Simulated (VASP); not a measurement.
# CoO (F-43m) in VASP: notebook, part 2 of 2

VASP 6.6.1.

### Step 4. Single point, r2SCAN

This run uses another cell than the first one, of 10.28 Å³/atom, 1.036 times its volume.

Contents of POSCAR:

```
CoO
1.0
    0.0000000000      2.1744804960      2.1744804960
    2.1744804960      0.0000000000      2.1744804960
    2.1744804960      2.1744804960      0.0000000000
Co O
1 1
Direct
    0.0000000000      0.0000000000      0.0000000000
    0.2500000000      0.2500000000      0.2500000000
```

Contents of INCAR.step1:

```
PREC     = Accurate       # precision mode
ENCUT    = 520            # plane-wave cutoff, eV
ISMEAR   = 0              # smearing method
SIGMA    = 0.1            # smearing width, eV
LREAL    = F              # projectors in reciprocal space
LASPH    = T              # aspherical terms in the spheres
NELM     = 80             # most SCF steps
NBANDS   = 14             # bands
GGA      = PE             # functional
ALGO     = Normal         # electronic algorithm
EDIFF    = 1E-4           # SCF threshold, eV
LWAVE    = T              # write WAVECAR
LCHARG   = F              # write CHGCAR
```

Contents of INCAR.step2:

```
PREC     = Accurate       # precision mode
ENCUT    = 520            # plane-wave cutoff, eV
EDIFF    = 1E-7           # SCF threshold, eV
ISMEAR   = 0              # smearing method
SIGMA    = 0.1            # smearing width, eV
LREAL    = F              # projectors in reciprocal space
LASPH    = T              # aspherical terms in the spheres
NELM     = 80             # most SCF steps
ALGO     = Normal         # electronic algorithm
ISIF     = 2              # what is computed and relaxed
LWAVE    = F              # write WAVECAR
LCHARG   = F              # write CHGCAR
METAGGA  = R2SCAN         # meta-GGA
LMIXTAU  = T            
NBANDS   = 14             # bands
ISTART   = 1
```

Contents of KPOINTS:

```
regular mesh
0
Gamma
  16 16 16
```

Potentials or basis: VASP PAW PBE potentials, release 64 (Co, O).

Command:

```console
$ cat potpaw_PBE.64/Co/POTCAR potpaw_PBE.64/O/POTCAR > POTCAR
$ cp INCAR.step1 INCAR
$ mpirun -np 1 vasp_std > vasp.out
$ cp INCAR.step2 INCAR
$ mpirun -np 1 vasp_std > vasp.out
```

OUTCAR:

```text
PREC = Accurate
   ENCUT = 520
   EDIFF = 1E-7
   ISMEAR = 0
   LREAL = F
   LASPH = T
   NELM = 80
   ISIF = 2
   METAGGA = R2SCAN
   ISTART = 1

 ion  position               nearest neighbor table
   1  0.000  0.000  0.000-   2 1.88   2 1.88   2 1.88   2 1.88
   2  0.250  0.250  0.250-   1 1.88   1 1.88   1 1.88   1 1.88

  LATTYP: Found a face centered cubic cell.
 ALAT       =     4.3489609920

  Lattice vectors:

[... 584 lines left out ...]
      7       8.2527      0.00000
      8       8.7571      0.00000
      9       8.8828      0.00000
     10       8.9698      0.00000
     11      22.1426      0.00000
     12      22.8545      0.00000
     13      23.4492      0.00000
     14      27.8546      0.00000

 [... further k-points ...]
[... 5 lines left out ...]
  --------------------------------------------------------------------------------------
  -------------------------------------------------------------------------------------
  Total       -0.4513282     -0.4513282     -0.4513282     -0.0000000     -0.0000000      0.0000000
  in kB      -35.1646644    -35.1646644    -35.1646644     -0.0000000     -0.0000000      0.0000000
  external PRESSURE =     -35.1646644 kB  Pullay stress =       0.0000000 kB

 VOLUME and BASIS-vectors are now :
 -----------------------------------------------------------------------------
  energy-cutoff  :      520.00
  volume of cell :       20.56
      direct lattice vectors                 reciprocal lattice vectors
     0.000000000  2.174480496  2.174480496    -0.229939979  0.229939979  0.229939979
     2.174480496  0.000000000  2.174480496     0.229939979 -0.229939979  0.229939979
     2.174480496  2.174480496  0.000000000     0.229939979  0.229939979 -0.229939979

 POSITION                                       TOTAL-FORCE (eV/Angst)
 -----------------------------------------------------------------------------------
      0.00000      0.00000      0.00000         0.000000      0.000000      0.000000
      1.08724      1.08724      1.08724        -0.000000     -0.000000     -0.000000
 -----------------------------------------------------------------------------------
    total drift:                               -0.000016     -0.000016     -0.000015

  FREE ENERGIE OF THE ION-ELECTRON SYSTEM (eV)
  ---------------------------------------------------
  free  energy   TOTEN  =       -20.2613740916 eV

  energy  without entropy=      -20.2469203883  energy(sigma->0) =      -20.25414724
```

OSZICAR.step1:

```text
N       E                     dE             d eps       ncg     rms          rms(c)
DAV:   1     0.812929569320E+02    0.81293E+02   -0.70048E+03  4124   0.120E+03
DAV:   2    -0.107095468225E+02   -0.92003E+02   -0.80958E+02  4528   0.258E+02
DAV:   3    -0.155690138331E+02   -0.48595E+01   -0.47380E+01  4618   0.672E+01
DAV:   4    -0.156287920065E+02   -0.59778E-01   -0.59736E-01  4612   0.733E+00
DAV:   5    -0.156306170345E+02   -0.18250E-02   -0.18249E-02  4788   0.132E+00    0.164E+01
DAV:   6    -0.160742153833E+02   -0.44360E+00   -0.29797E+01  4066   0.872E+01    0.184E+01
DAV:   7    -0.131393196510E+02    0.29349E+01   -0.15209E+01  4114   0.771E+01    0.601E+00
DAV:   8    -0.130975515472E+02    0.41768E-01   -0.51977E-01  5478   0.842E+00    0.146E+00
DAV:   9    -0.130987805795E+02   -0.12290E-02   -0.18347E-02  4212   0.127E+00    0.304E-01
DAV:  10    -0.130986807837E+02    0.99796E-04   -0.52363E-03  5628   0.101E+00    0.154E-01
DAV:  11    -0.130984338356E+02    0.24695E-03   -0.39134E-04  4712   0.250E-01    0.887E-02
DAV:  12    -0.130983758053E+02    0.58030E-04   -0.31454E-04  4150   0.166E-01
   1 F= -.13098376E+02 E0= -.13091416E+02  d E =-.139198E-01
```

It took 92 s on 1 thread of Intel Xeon 6975P-C, shared host; peak memory 0.18 GiB.

What came out:

```
Free energy : -20.2614 eV
Pressure    : -3.5 GPa
```

Levels at points of the mesh, in eV from the Fermi level:
```
           k point  band 3  band 4  band 5  band 6  band 7  band 8  band 9  band 10  band 11  band 12
(0.00, 0.00, 0.00)   -7.01   -7.01   -1.77   -1.77    0.55    1.48    1.48     1.48    15.69    15.69
(0.50, 0.00, 0.00)   -6.70   -6.70   -1.54   -1.54   -1.27    0.46    0.46     6.57     7.94    15.08
(0.50, 0.50, 0.00)   -6.30   -6.30   -2.30   -1.34   -1.09   -0.52   -0.52     6.18    11.17    12.60
```

Caveat: the PAW data sets were made with another functional, which shifts forces and pressure a little; an odd number of electrons without spin polarisation forces a metal; a magnetic or distorted state may lie lower; the run has no spin polarisation; semilocal functionals often make such compounds metallic where correlation or magnetic order opens a gap, which also shifts bond lengths. Spin polarisation is off, so any magnetic state and its effect on volume and gap are missing.

### Step 5. Relaxation of cell and atoms, PBEsol

This run uses another cell than the first one, of 10.28 Å³/atom, 1.036 times its volume.

Contents of INCAR:

```
ALGO     = Normal         # electronic algorithm
EDIFF    = 1E-6           # SCF threshold, eV
EDIFFG   = -0.01          # ionic threshold
ENCUT    = 600            # plane-wave cutoff, eV
GGA      = PS             # functional
IBRION   = 2              # ionic algorithm
ISIF     = 3              # what is computed and relaxed
ISMEAR   = 0              # smearing method
LASPH    = True           # aspherical terms in the spheres
LCHARG   = False          # write CHGCAR
LREAL    = False          # projectors in reciprocal space
LWAVE    = False          # write WAVECAR
NELM     = 80             # most SCF steps
NSW      = 80             # ionic steps
PREC     = Accurate       # precision mode
SIGMA    = 0.1            # smearing width, eV
```

Contents of KPOINTS:

```
k-points
0
Gamma
  16 16 16
```

POSCAR is that of step 4.

Command:

```console
$ cat potpaw_PBE.64/Co/POTCAR potpaw_PBE.64/O/POTCAR > POTCAR
$ mpirun -np 1 vasp_std > vasp.out
```

Wall time 87 s (1 thread of Intel Xeon 6975P-C, shared host); peak memory 0.2 GiB.

Results (log left out):

```
Free energy                            : -14.1509 eV
Relaxed volume                         : 9.92 Å³/atom
Relaxed cell                           : a = 3.038 Å, b = 3.038 Å, c = 3.038 Å, α = 60.00°, β = 60.00°, γ = 60.00°
Space group after relaxing (to 0.05 Å) : F-43m (No. 216)
Energy gained by relaxing              : 8.6 meV/atom
Ionic steps                            : 3
Pressure after relaxing                : 0.0 GPa
```

The path:
```tsv
step	energy change (eV)	largest force (eV/Å)	pressure (GPa)	volume (Å³)
1	0.0000	0.0000	-7.15	20.56
2	-0.0039	0.0000	7.23	19.23
3	-0.0171	0.0000	-0.01	19.83
```

Final structure:
```
Co O
1.0
     0.00000    2.14837    2.14837
     2.14837    0.00000    2.14837
     2.14837    2.14837    0.00000
Co O
1 1
Direct
  0.00000 0.00000 0.00000
  0.25000 0.25000 0.25000
```

Levels at points of the mesh, in eV from the Fermi level:
```tsv
k point	band 5	band 6	band 7	band 8	band 9	band 10
(0.00, 0.00, 0.00)	-1.59	-1.59	0.26	1.48	1.48	1.48
(0.50, 0.00, 0.00)	-1.40	-1.39	-1.39	0.44	0.44	6.17
(0.50, 0.50, 0.00)	-2.54	-1.13	-0.93	-0.61	-0.61	5.92
```

Caveat: the PAW data sets were made with another functional, which shifts forces and pressure a little; an odd number of electrons without spin polarisation forces a metal; a magnetic or distorted state may lie lower; the run has no spin polarisation; semilocal functionals often make such compounds metallic where correlation or magnetic order opens a gap, which also shifts bond lengths. With open d or f shells a metallic result of PBEsol can be an artefact of self-interaction; +U or a hybrid may open a gap.

### Step 6. Overview

| task | level | cell | cutoff (eV) | gap on the mesh (eV) | pressure (GPa) |
| --- | --- | --- | --- | --- | --- |
| single point | PBEsol | a = 3.039 Å, angles 60.0°, 2 atoms | 520 | none | 0.0 |
| single point | PBEsol | a = 3.075 Å, angles 60.0°, 2 atoms | 520 | none | -7.0 |
| single point | r2SCAN | a = 3.075 Å, angles 60.0°, 2 atoms | 520 | none | -3.5 |
| relaxation of cell and atoms | PBEsol | relaxed from a = 3.075 Å, angles 60.0°, 2 atoms | 600 | none | 0.0 |

Alike in all rows: potentials or basis VASP PAW PBE potentials, release 64 (Co, O); no spin polarisation; k mesh 16 × 16 × 16; smearing gaussian 0.1 eV.

Caveats: the PAW data sets were made with another functional, which shifts forces and pressure a little; an odd number of electrons without spin polarisation forces a metal; a magnetic or distorted state may lie lower; the run has no spin polarisation; semilocal functionals often make such compounds metallic where correlation or magnetic order opens a gap, which also shifts bond lengths.

Absolute energies hang on the potentials; compare differences alone.
